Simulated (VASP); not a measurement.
Runs of VASP 6.6.1 on CdH2O2. The structure is that of space group P3m1 (No. 156), or close to it. The cells are those of the table. 

```csv
cell,gap on the mesh (eV),pressure (GPa),largest force (eV/Å)
"a = 3.840, b = 3.840, c = 4.597 Å, angles 90.0, 90.0, 120.0°, 5 atoms",1.12,(a),1.52
"a = 3.840, b = 3.840, c = 4.397 Å, angles 90.0, 90.0, 120.0°, 5 atoms",1.13,-2.7,0.97
"a = 3.840, b = 3.840, c = 4.264 Å, angles 90.0, 90.0, 120.0°, 5 atoms",1.13,1.0,2.49
"a = 3.840, b = 3.840, c = 4.486 Å, angles 90.0, 90.0, 120.0°, 5 atoms",1.12,(b),0.56
"a = 3.840, b = 3.840, c = 4.619 Å, angles 90.0, 90.0, 120.0°, 5 atoms",1.11,-7.5,1.70
```

Alike in all rows: task single point; level PBEsol; potentials or basis VASP PAW PBE potentials, release 64 (Cd, H, O); no spin polarisation; k mesh 9 × 9 × 6; cutoff (eV) 520; smearing gaussian 0.05 eV.

Question: Estimate the missing entries.

Answer: (a) -7.1; (b) -4.8.

Caveats: the PAW data sets were made with another functional, which shifts forces and pressure a little; the cell stands under tension (at least some runs); the stress differs along the axes, from -5 to 2 GPa (at least some runs); the stress differs along the axes, from -4 to 11 GPa (at least some runs); the stress differs along the axes, from -11 to -6 GPa (at least some runs).

A k mesh can miss the band edges, and the runs leave out spin-orbit coupling on Cd.

Timing: 5 timed runs behind this (PBEsol single point; inputs of 5 atoms) needed 38 to 91 s of wall time each (median 71 s), on one MPI rank of Intel Xeon 6975P-C (Granite Rapids) or Intel Xeon 8481C. Launch command: `mpirun -np 1 vasp_std > vasp.out`. The hosts were shared with other jobs.
